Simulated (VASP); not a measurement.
Set up this calculation in VASP 6.6.1, as the native input.

```yaml
Task: relaxation of shape and atoms at fixed volume
Functional: PBE
Potentials_or_basis: VASP PAW PBE potentials, release 64 (Na_pv)
Cutoff: 600 eV
k_mesh: 8 × 8 × 5
Occupations: fermi-dirac, width 0.1 eV
Spin: no spin polarisation
Dipole_correction: no
Further_INCAR_settings: ALGO = Normal; EDIFF = 1e-07; IBRION = 2; EDIFFG = -0.005; NSW = 50; ISIF = 4
```

The structure of Na lies in POSCAR:

```
Na
1.0
    3.4745759617      0.0000000000      0.0000000000
   -1.7372879809      3.0090710502      0.0000000000
    0.0000000000      0.0000000000     11.0530987613
Na
4
Direct
    0.0000000000      0.0000000000      0.0000000000
    0.0000000000      0.0000000000      0.5000000000
    0.3333333333      0.6666666667      0.2500000000
    0.6666666667      0.3333333333      0.7500000000
```

This isn't the form of Na at room conditions, which is bcc.

One way to write it, as run:

INCAR

```
PREC = Accurate
ENCUT = 600
EDIFF = 1E-7
ISMEAR = -1
SIGMA = 0.1
LREAL = F
LASPH = T
NELM = 60
ALGO = Normal
ISIF = 4
LWAVE = F
LCHARG = F
GGA = PE
IBRION = 2
NSW = 50
EDIFFG = -0.005
```

KPOINTS

```
regular mesh
0
Gamma
  8 8 5
```

Potentials or basis: VASP PAW PBE potentials, release 64 (Na_pv).

The run is started by

```sh
$ cat potpaw_PBE.64/Na_pv/POTCAR > POTCAR
$ mpirun -np 1 vasp_std > vasp.out
```

It gave:

```json
{
  "Energy gained by relaxing": "0.0 meV/atom",
  "Ionic steps": "3",
  "Pressure after relaxing": "3.1 GPa",
  "Band gap on the k mesh": "zero (bands 14 and 15 overlap by 3.75 eV)"
}
```

Wall time 2 min on 1 thread of Intel(R) Xeon(R) Platinum 8488C (Sapphire Rapids), on a shared host, peak memory 0.27 GiB.
